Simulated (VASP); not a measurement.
A run of VASP 6.6.1 is set up as follows.

The input INCAR:

```
  PREC = Accurate
  ENCUT = 400
  EDIFF = 1E-6
  ISMEAR = -1
  SIGMA = 0.05
  LREAL = F
  LASPH = T
  NELM = 120
  ALGO = Normal
  ISIF = 2
  LWAVE = F
  LCHARG = F
  NBANDS = 127
  GGA_COMPAT = F
  NELMDL = -8
```

Contents of KPOINTS:

```
regular mesh
0
Gamma
  1 1 1
```

The input POSCAR:

```
ZrS2
1.0
   11.0400000000      0.0000000000      0.0000000000
   -5.5200000000      9.5609200000      0.0000000000
    0.0000000000      0.0000000000     13.9000000000
Zr S
9 18
Direct
    0.0081332531     -0.0021755229      0.1728992806
   -0.0224964605      0.3297172239      0.1618129496
    0.0203995508      0.6731360580      0.1958345324
    0.3462856355      0.0021546044      0.1756618705
    0.3097150980      0.3231801960      0.1742086331
    0.3438979302      0.6606581793      0.1522086331
    0.6839623775      0.0081059145      0.1992805755
    0.6605559453      0.3529053689      0.1689136691
    0.6688669746      0.6589114855      0.1771798561
    0.2235627776      0.1126146856      0.2844100719
    0.0974612745      0.2117160273      0.0695467626
    0.2164328813      0.4509817047      0.2665827338
    0.1056561865      0.5616928078      0.0809424460
    0.2399977666      0.7868071273      0.2905827338
    0.1111856357      0.8768821410      0.0792805755
    0.5509588698      0.1170807830      0.2785683453
    0.4355703867      0.2252712082      0.0811366906
    0.5384171171      0.4326675676      0.2810359712
    0.4477621835      0.5325533526      0.0719784173
    0.5368749828      0.7683151831      0.2691151079
    0.4491381341      0.8899248190      0.0703381295
    0.9074648414      0.1281362045      0.2803956835
    0.7524477576      0.2090802977      0.0763237410
    0.8842369604      0.4310463847      0.2784964029
    0.7934083494      0.5699869887      0.0759352518
    0.8815510431      0.7788267238      0.2830935252
    0.7729188761      0.8976855784      0.0785899281
```

Potentials or basis: VASP PAW LDA potentials, release 64 (Zr_sv, S).

Launch:

```console
$ cat potpaw_LDA.64/Zr_sv/POTCAR potpaw_LDA.64/S/POTCAR > POTCAR
$ mpirun -np 1 vasp_gam > vasp.out
```

(1) Predict the largest force.

Answers

(1) 1.257 eV/Å.

Caveat: the k points lie up to 0.66 Å⁻¹ apart; there is no dipole correction, which matters where the two faces differ.

Cost: the LDA single point behind this (27 atoms in its input) took 3.7 min on one MPI rank of Intel Xeon 6975P-C (Granite Rapids). The host was shared, so the time is rough.
